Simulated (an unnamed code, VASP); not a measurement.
## One calculation of NaCl, two programs

```
Na Cl
1.0
     4.02673    0.00000    0.00000
    -2.01337    3.48725    0.00000
     0.00000    0.00000   16.43909
Na Cl
5 5
Direct
  0.00000 0.00000 0.00000
  0.33333 0.66667 0.20000
  0.66667 0.33333 0.40000
  0.00000 0.00000 0.60000
  0.33333 0.66667 0.80000
  0.66667 0.33333 0.10000
  0.00000 0.00000 0.30000
  0.33333 0.66667 0.50000
  0.66667 0.33333 0.70000
  0.66667 0.33333 0.90000
```

Alike in both runs: task relaxation of cell and atoms; functional PBE; k mesh 9 × 9 × 3; occupations gaussian, width 0.02 eV; no spin polarisation.

|  | VASP | unnamed code |
| --- | --- | --- |
| version | VASP 6.6.1 | unnamed code |
| potentials or method | VASP PAW PBE potentials, release 64 (Na_pv, Cl) | scalar-relativistic, plane waves, PAW |
| plane-wave cutoff (eV) | 500 | 420 |
| valence electrons in the cell | 70 | 80 |

|  | VASP | unnamed code | unnamed code less VASP |
| --- | --- | --- | --- |
| gap on the k mesh at the Fermi level, each at its own relaxed structure (eV) | 4.76 | 4.75 | -0.009 |
| relaxed volume (Å³/atom) | 23.26 | 23.35 | +0.092 |

VASP's potentials hold 70 valence electrons a cell and the unnamed code's 80, so a difference there can come from the potentials and not from the codes.

How long it took:

|  | VASP | unnamed code |
| --- | --- | --- |
| wall time | not given | 100 s |
| run on | 1 core | 1 thread |
| processor | Intel Xeon 6975P-C (Granite Rapids) | Intel Xeon Platinum 8488C (Sapphire Rapids) |
| launch command | `mpirun -np 1 vasp_std > vasp.out` | `dft run input.yaml --threads 1 --pin off --max-ram 2560MiB --backend cpu --events-out ev --progress --plain --runs-dir out` |

Each time is that of a single run on a shared host, so it is rough. The unnamed code's time covers its whole relaxation, of 5 steps. The unnamed code was a development build. These times show the scale of the cost.
